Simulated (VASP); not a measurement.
A run of VASP 6.6.1 is set up as follows.

The input INCAR:

```
PREC     = Accurate       # precision mode
ENCUT    = 520            # plane-wave cutoff, eV
EDIFF    = 1E-6           # SCF threshold, eV
ISMEAR   = 0              # smearing method
SIGMA    = 0.05           # smearing width, eV
LREAL    = Auto         
LASPH    = True           # aspherical terms in the spheres
NELM     = 100            # most SCF steps
ALGO     = Normal         # electronic algorithm
ISIF     = 2              # what is computed and relaxed
LWAVE    = False          # write WAVECAR
LCHARG   = False          # write CHGCAR
GGA      = PS             # functional
NBANDS   = 48             # bands
```

KPOINTS

```
regular mesh
0
Gamma
  2 2 2
```

POSCAR

```
Si
1.0
    0.0000000000      5.4300000000      5.4300000000
    5.4300000000      0.0000000000      5.4300000000
    5.4300000000      5.4300000000      0.0000000000
Si
17
Direct
    0.0026508284     -0.0029803233     -0.0030225267
    0.1300080036      0.1233990580      0.1233423850
    0.0024941781     -0.0029325580      0.5034926476
    0.1244457041      0.1261651950      0.6247340687
    0.0024419246      0.5035719152     -0.0029672610
    0.1244119756      0.6247807102      0.1261562897
    0.0000778939      0.4999831977      0.4999721289
    0.1243121881      0.6247920388      0.6247410993
    0.4987342846      0.0006740114      0.0005084728
    0.6225366472      0.1230754061      0.1229760084
    0.4967955912     -0.0030053188      0.5032529222
    0.6223602776      0.1230700421      0.6318551142
    0.4967575402      0.5033783273     -0.0030872553
    0.6223040498      0.6320293235      0.1229617611
    0.4966350429      0.5033935993      0.5032628010
    0.6262829405      0.6246914524      0.6246090837
    0.7487611295      0.2506636231      0.2504964603
```

Potentials or basis: VASP PAW PBE potentials, release 64 (Si).

Run with:

```sh
$ cat potpaw_PBE.64/Si/POTCAR > POTCAR
$ mpirun -np 1 vasp_std > vasp.out
```

**Question.** Estimate the pressure.

**Answer.** 3.5 GPa.

**Question.** Estimate the largest force.

**Answer.** 0.033 eV/Å.

Forces in eV/Å, atoms in the order of the input:
```
Si   0.024  0.000  0.001
Si  -0.018  0.019  0.020
Si  -0.001 -0.020  0.003
Si   0.016 -0.019  0.022
Si  -0.002  0.003 -0.019
Si   0.016  0.022 -0.019
Si   0.002 -0.001 -0.001
Si  -0.021 -0.017 -0.018
Si   0.003 -0.001  0.000
Si  -0.008 -0.011 -0.010
Si   0.001 -0.003  0.013
Si   0.010  0.007 -0.008
Si   0.001  0.013 -0.004
Si   0.009 -0.007  0.006
Si  -0.016 -0.001 -0.002
Si  -0.017  0.017  0.017
Si   0.001 -0.001 -0.001
```

Caveat: the k points lie up to 0.50 Å⁻¹ apart; the PAW data sets were made with another functional, which shifts forces and pressure a little.

Time and hardware: the PBEsol single point behind this (17 atoms in its input) needed 1.8 min of wall time on one MPI rank of Intel Xeon 6975P-C (Granite Rapids). The host was shared with other jobs, which can slow a run.
